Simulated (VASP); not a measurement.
Input of a VASP 6.6.1 run:

INCAR

```
SYSTEM = Al4Ru3
ALGO = Normal ; EDIFF = 1E-6
ENCUT = 500 ; GGA = PE
GGA_COMPAT = .FALSE. ; ISIF = 2
ISMEAR = 0 ; LASPH = .TRUE.
LCHARG = .FALSE. ; LREAL = .FALSE.
LWAVE = .FALSE. ; NBANDS = 36
NELM = 120 ; PREC = Accurate
SIGMA = 0.2
```

KPOINTS

```
k-points
0
G
  4 4 3
  0 0 0
```

File POSCAR:

```
Al4Ru3
1.0
    5.3136992295      0.0000000000      0.0000000000
   -2.6568496148      4.6017985208      0.0000000000
    0.0000000000      0.0000000000      4.9423715615
Al Ru
4 3
Direct
    0.5000000000      0.0000000000      0.5000000000
    0.0000000000      0.5000000000      0.5000000000
    0.5000000000      0.5000000000      0.5000000000
    0.0000000000      0.0000000000      0.0000000000
    0.5000000000      0.0000000000      0.0000000000
    0.0000000000      0.5000000000      0.0000000000
    0.5000000000      0.5000000000      0.0000000000
```

Potentials or basis: VASP PAW PBE potentials, release 64 (Al, Ru_pv).

Run with:

```sh
$ cat potpaw_PBE.64/Al/POTCAR potpaw_PBE.64/Ru_pv/POTCAR > POTCAR
$ mpirun -np 1 vasp_std > vasp.out
```

(1) Estimate the pressure.

(2) Predict the band gap on the k mesh.

Results:

(1) 0.1 GPa.

(2) zero (bands 27 and 28 overlap by 0.48 eV).

Caveat: the k points lie up to 0.42 Å⁻¹ apart.

Time and hardware: the PBE single point behind this (7 atoms in its input) took 29 s on one MPI rank of Intel Xeon 8481C. The host was shared with other jobs, which can slow a run.
